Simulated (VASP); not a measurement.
# Sn (Fd-3m) in VASP: single point with LDA

Aim: the single point of Sn with LDA.

Program: VASP 6.6.1. These are calculated values, not measurements. Logs are shortened: lines on timing, memory, paths and dates and some standing lists are left out, and cuts for length are marked.

## Step 1: The cell of the first run

Symmetry: Fd-3m, No. 227, cubic system. The conventional cell has a = 6.467 Å, b = 6.467 Å, c = 6.467 Å, α = 90.00°, β = 90.00°, γ = 90.00°. Within 3.7 Å of Sn (site symmetry -43m) lie 4 Sn at 2.80 Å.

This isn't the form of Sn at room conditions, which is tetragonal (white tin).

## Step 2: Single point, LDA

Input file INCAR:

```
  PREC = Accurate
  ENCUT = 500
  EDIFF = 1E-6
  ISMEAR = -1
  SIGMA = 0.1
  LREAL = F
  LASPH = T
  NELM = 120
  ALGO = Normal
  ISIF = 2
  LWAVE = F
  LCHARG = F
  GGA = CA
  NBANDS = 21
  GGA_COMPAT = F
```

Input file KPOINTS:

```
regular mesh
0
Gamma
  9 9 9
```

Input file POSCAR:

```
Sn
1.0
    0.0000000000      3.2333430000      3.2333430000
    3.2333430000      0.0000000000      3.2333430000
    3.2333430000      3.2333430000      0.0000000000
Sn
2
Direct
    0.5000000000      0.5000000000      0.5000000000
    0.7500000000      0.7500000000      0.7500000000
```

Potentials or basis: VASP PAW LDA potentials, release 64 (Sn_d).

Run with:

```
> cat potpaw_LDA.64/Sn_d/POTCAR > POTCAR
> mpirun -np 1 vasp_std > vasp.out
```

OUTCAR:

```text
PREC = Accurate
   ENCUT = 500
   EDIFF = 1E-6
   ISMEAR = -1
   LREAL = F
   LASPH = T
   NELM = 120
   ISIF = 2
   GGA = CA

 ion  position               nearest neighbor table
   1  0.500  0.500  0.500-   2 2.80   2 2.80   2 2.80   2 2.80
   2  0.750  0.750  0.750-   1 2.80   1 2.80   1 2.80   1 2.80

  LATTYP: Found a face centered cubic cell.
 ALAT       =     6.4666860000

  Lattice vectors:

 A1 = (   0.0000000000,   3.2333430000,   3.2333430000)
 A2 = (   3.2333430000,   0.0000000000,   3.2333430000)
 A3 = (   3.2333430000,   3.2333430000,   0.0000000000)

Analysis of symmetry for initial positions (statically):
=====================================================================
 Subroutine PRICEL returns:
 Original cell was already a primitive cell.

 Routine SETGRP: Setting up the symmetry group for a
 face centered cubic supercell.

 Subroutine GETGRP returns: Found 48 space group operations
 (whereof 24 operations were pure point group operations)
 out of a pool of 48 trial point group operations.

The static configuration has the point symmetry T_d .
 The point group associated with its full space group is O_h .

Analysis of symmetry for dynamics (positions and initial velocities):
=====================================================================
 Subroutine PRICEL returns:
 Original cell was already a primitive cell.

 Routine SETGRP: Setting up the symmetry group for a
 face centered cubic supercell.

 Subroutine GETGRP returns: Found 48 space group operations
 (whereof 24 operations were pure point group operations)
 out of a pool of 48 trial point group operations.

The dynamic configuration has the point symmetry T_d .
 The point group associated with its full space group is O_h .

 Subroutine INISYM returns: Found 48 space group operations
 (whereof 24 operations are pure point group operations),
 and found     1 'primitive' translations

----------------------------------------------------------------------------------------

                                     Primitive cell

  volume of cell :      67.6060

  direct lattice vectors                    reciprocal lattice vectors
     0.000000000  3.233343000  3.233343000    -0.154638713  0.154638713  0.154638713
     3.233343000  0.000000000  3.233343000     0.154638713 -0.154638713  0.154638713
     3.233343000  3.233343000  0.000000000     0.154638713  0.154638713 -0.154638713
[... 79 lines left out ...]
   LNONCOLLINEAR =      F non collinear calculations
   LSORBIT =      F    spin-orbit coupling
   LASPH  =      T    aspherical Exc in radial PAW
   ENCUT  =  500.0 eV  36.75 Ry    6.06 a.u.   8.34  8.34  8.34*2*pi/ulx,y,z
   NELM   =    120;   NELMIN=  2; NELMDL= -5     # of ELM steps
   EDIFF  = 0.1E-05   stopping-criterion for ELM
   LREAL  =      F    real-space projection
   EDIFFG = 0.1E-04   stopping-criterion for IOM
   NSW    =      0    number of steps for IOM
   IBRION =     -1    ionic relax: 0-MD 1-quasi-New 2-CG
   NFREE  =      0    steps in history (QN), initial steepest desc. (CG)
   ISIF   =      2    stress and relaxation
   ISYM   =      2    0-nonsym 1-usesym 2-fastsym
   POTIM  = 0.5000    time-step for ionic-motion
   TEBEG  =    0.0;   TEEND  =   0.0 temperature during run
   PSTRESS=    0.0 pullay stress
   NELECT =      28.0000    total number of electrons
   NUPDOWN=      -1.0000    fix difference up-down
   EMIN   =  10.00;   EMAX   =-10.00  energy-range for DOS
   EFERMI =   0.00;   METHOD = LEGACY
   ISMEAR =    -1;   SIGMA  =   0.10  broadening in eV -4-tet -1-fermi 0-gaus
   EFERMI_NEDOS =   21; number of points for ismear=-14 and -15
   IALGO  =     38    algorithm
   IMIX   =      4    mixing-type and parameters
     AMIX     =   0.40;   BMIX     =  1.00
     AMIX_MAG =   1.60;   BMIX_MAG =  1.00
  volume/ion in A,a.u.               =      33.80       228.11
  Fermi-wavevector in a.u.,A,eV,Ry     =   1.220298  2.306028 20.260790  1.489126
  Thomas-Fermi vector in A             =   2.355520
   LORBIT       =      0    0 simple, 1 ext, 2 COOP (PROOUT), +10 PAW based schemes
   GGA     = CA    functional components
   LHFCALC =     F    Hartree Fock is set to
   AEXX    =    0.0000 exact exchange contribution
   IVDW    =     0    specifies the selected vdW correction
   LEPSILON=     F    determine dielectric tensor
   LRPA    =     F    only Hartree local field effects (RPA)
 non-spin polarized calculation
  energy-cutoff  :      500.00
  volume of cell :       67.61
 maximum number of plane-waves:      1759
 NGX is ok and might be reduce to    36

 number of electron      28.0000008 magnetization

 Free energy of the ion-electron system (eV)
  ---------------------------------------------------
  ext. energy  EPLUGINS =         0.00000000
  ---------------------------------------------------
  free energy    TOTEN  =        -8.94158254 eV

  energy without entropy =       -8.93390936  energy(sigma->0) =       -8.93774595

 E-fermi :   5.4573     XC(G=0):  -9.2403

 val. band max:        5.4191014144   @ k =   0.4444   0.0000   0.0000
 cond. band min:       5.5654354608   @ k =   0.0000   0.0000   0.0000
 fundamental gap:      0.1463340464
 Fermi energy:         5.4573019083

 k-point     1 :       0.0000    0.0000    0.0000
  band No.  band energies     occupation
      1     -16.1556      2.00000
      2     -16.1556      2.00000
      3     -16.1556      2.00000
      4     -16.0925      2.00000
      5     -16.0925      2.00000
      6     -15.7715      2.00000
[... 565 lines left out ...]
     20      15.3182      0.00000
     21      15.7578      0.00000

 [... further k-points ...]

------------------------ aborting loop because EDIFF is reached ----------------------------------------

  FORCE on cell =-STRESS in cart. coord.  units (eV):
  Direction    XX          YY          ZZ          XY          YZ          ZX
  --------------------------------------------------------------------------------------
  -------------------------------------------------------------------------------------
  Total        0.0930127      0.0930127      0.0930127     -0.0000000      0.0000000     -0.0000000
  in kB        2.2042843      2.2042843      2.2042843     -0.0000000      0.0000000     -0.0000000
  external PRESSURE =       2.2042843 kB  Pullay stress =       0.0000000 kB

 VOLUME and BASIS-vectors are now :
 -----------------------------------------------------------------------------
  energy-cutoff  :      500.00
  volume of cell :       67.61
      direct lattice vectors                 reciprocal lattice vectors
     0.000000000  3.233343000  3.233343000    -0.154638713  0.154638713  0.154638713
     3.233343000  0.000000000  3.233343000     0.154638713 -0.154638713  0.154638713
     3.233343000  3.233343000  0.000000000     0.154638713  0.154638713 -0.154638713

 POSITION                                       TOTAL-FORCE (eV/Angst)
 -----------------------------------------------------------------------------------
      3.23334      3.23334      3.23334        -0.000000     -0.000000     -0.000000
      4.85001      4.85001      4.85001         0.000000      0.000000      0.000000
 -----------------------------------------------------------------------------------
    total drift:                                0.000000      0.000000      0.000000

  FREE ENERGIE OF THE ION-ELECTRON SYSTEM (eV)
  ---------------------------------------------------
  free  energy   TOTEN  =        -8.9415825401 eV

  energy  without entropy=       -8.9339093557  energy(sigma->0) =       -8.93774595
```

Wall time 24 s (1 thread of Intel Xeon Platinum 8488C (Sapphire Rapids), shared host); peak memory 0.18 GiB.

Results:

| Property | Result |
| --- | --- |
| Free energy | -8.9416 eV |
| Pressure | 0.2 GPa |
| Band gap on the k mesh | zero (bands 14 and 15 overlap by 0.15 eV) |

Levels at points of the mesh, in eV from the Fermi level:
```
           k point  band 10  band 11  band 12  band 13  band 14  band 15  band 16  band 17  band 18  band 19
(0.00, 0.00, 0.00)   -21.22   -10.70    -0.70     0.11     0.11     0.11     2.17     2.17     2.17     4.89
```

Caveat: spin-orbit coupling is left out, which moves the levels of the heavy elements.

The gap in the log of VASP goes by the Fermi energy; the results here count the filled bands.